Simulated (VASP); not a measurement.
The system is Al4VN2.

```xyz
7
Lattice="2.8018 -0.0481 -0.0131 -1.4426 2.5598 -0.0013 -0.0538 -0.0373 11.8101" Properties=species:S:1:pos:R:3 pbc="T T T"
Al    1.3301    0.7941    2.4879
Al   -0.0873    1.7023    9.4038
Al   -0.0393    1.6787    4.6866
Al    1.3915    0.7419    6.9987
V     0.1144    0.0259    0.0140
N     1.2822    0.7911   10.4793
N    -0.0752    1.6889    1.3166
```

| Item | Value |
| --- | --- |
| Program | VASP 6.6.1 |
| Task | relaxation of cell and atoms |
| Functional | PBE |
| Potentials or basis | VASP PAW PBE potentials, release 64 (Al, V_sv, N) |
| Cutoff | 600 eV |
| k mesh | 12 × 12 × 2 |
| Occupations | gaussian, width 0.2 eV |
| Spin | no spin polarisation |

At the start: pressure 1.7 GPa; volume 11.98 Å³/atom.

Where does the relaxation end?

Over 15 steps the energy falls by 44.7 meV/atom and the volume is 12.07 Å³/atom (+0.7 %); space group P1 (No. 1, to 0.1 Å) before, Cm (No. 8, to 0.1 Å).

The path:
```
step  energy change (eV)  largest force (eV/Å)  pressure (GPa)  volume (Å³)
   1              0.0000                1.9587            1.73        83.88
   2             -0.2647                0.5074           -1.79        85.42
   3             -0.2657                0.5184           -1.94        85.53
   4             -0.2956                0.2540            1.26        83.87
   5             -0.2957                0.2571            1.07        83.96
   6             -0.3082                0.1056            0.15        84.46
   7             -0.3090                0.1444           -0.11        84.61
   8             -0.3112                0.0674           -0.06        84.57
   9             -0.3113                0.0936           -0.04        84.56
  10             -0.3120                0.0489            0.04        84.50
  11             -0.3123                0.0336            0.11        84.46
  12             -0.3123                0.0359            0.13        84.44
  13             -0.3126                0.0281           -0.12        84.58
  14             -0.3126                0.0296           -0.12        84.59
  15             -0.3127                0.0171            0.05        84.50
```

Final structure:
```
Al V N
1.0
     2.87371    0.00061   -0.00414
    -1.43643    2.48762    0.01288
    -0.01879    0.05119   11.81920
Al V N
4 1 2
Direct
  0.66354 0.33043 0.20464
  0.33489 0.67692 0.79543
  0.33575 0.66276 0.40309
  0.66969 0.31564 0.59678
  0.99881 0.00511 0.00005
  0.66678 0.34217 0.88630
  0.33055 0.66697 0.11371
```

Caveat: the run has no spin polarisation.

The PBE cell relaxation behind this (7 atoms in its input) needed 57 min (wall time) on one MPI rank of virtual AMD Turin. The command was `mpirun -np 1 vasp_std > vasp.out`. The host was shared with other jobs, which can slow a run.
